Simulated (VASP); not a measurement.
Wanted: the native input for a VASP 6.6.1 run.

* Task: single point
* Functional: PBE
* Dispersion: D3(BJ)
* Potentials or basis: VASP PAW PBE potentials, release 64 (Te, Ti_sv)
* Cutoff: 520 eV
* k mesh: 9 × 9 × 1
* Occupations: gaussian, width 0.1 eV
* Spin: no spin polarisation
* Dipole correction: yes
* Further INCAR settings: ALGO = Normal; EDIFF = 1e-07; NBANDS = 33

The structure of TiTe2 lies in POSCAR:

```
TiTe2
1.0
    3.6786896756      0.0000000000      0.0000000000
   -1.8393448378      3.1858387117      0.0000000000
    0.0000000000      0.0000000000     24.5502267604
Te Ti
4 2
Direct
    0.3333333333      0.6666666667      0.1832976959
    0.6666666667      0.3333333333      0.3268855094
    0.8333333333      1.0000000000      0.4788189329
    1.1666666667      0.6666666667      0.6224067464
    0.0000000000      0.0000000000      0.2550916027
    0.5000000000      0.3333333333      0.5506128396
```

This cell differs from its parent crystal: layers slid over each other.

These files were run (other wordings do the same):

INCAR

```
  ALGO = Normal
  DIPOL = 0.5 0.5 0.403
  EDIFF = 1E-7
  ENCUT = 520
  GGA = PE
  IDIPOL = 3
  ISIF = 2
  ISMEAR = 0
  IVDW = 12
  LASPH = True
  LCHARG = False
  LDIPOL = True
  LREAL = False
  LWAVE = False
  NBANDS = 33
  NELM = 100
  PREC = Accurate
  SIGMA = 0.1
```

KPOINTS

```
k-points
0
Gamma
  9 9 1
```

Potentials or basis: VASP PAW PBE potentials, release 64 (Te, Ti_sv).

Run with:

```bash
$ cat potpaw_PBE.64/Te/POTCAR potpaw_PBE.64/Ti_sv/POTCAR > POTCAR
$ mpirun -np 1 vasp_std > vasp.out
```

Results of the run:

| Property | Result |
| --- | --- |
| Largest force | 0.081 eV/Å |
| Band gap on the k mesh | zero (bands 24 and 25 overlap by 0.73 eV) |
| Dispersion energy per atom | -0.411 eV |

Caveat: the cell differs from its parent crystal (layers slid over each other); spin-orbit coupling is left out, which moves the levels of the heavy elements.

Wall time 18 min on 1 thread of Intel(R) Xeon(R) Platinum 8375C CPU @ 2.90GHz (Ice Lake), on a shared host, peak memory 0.6 GiB.
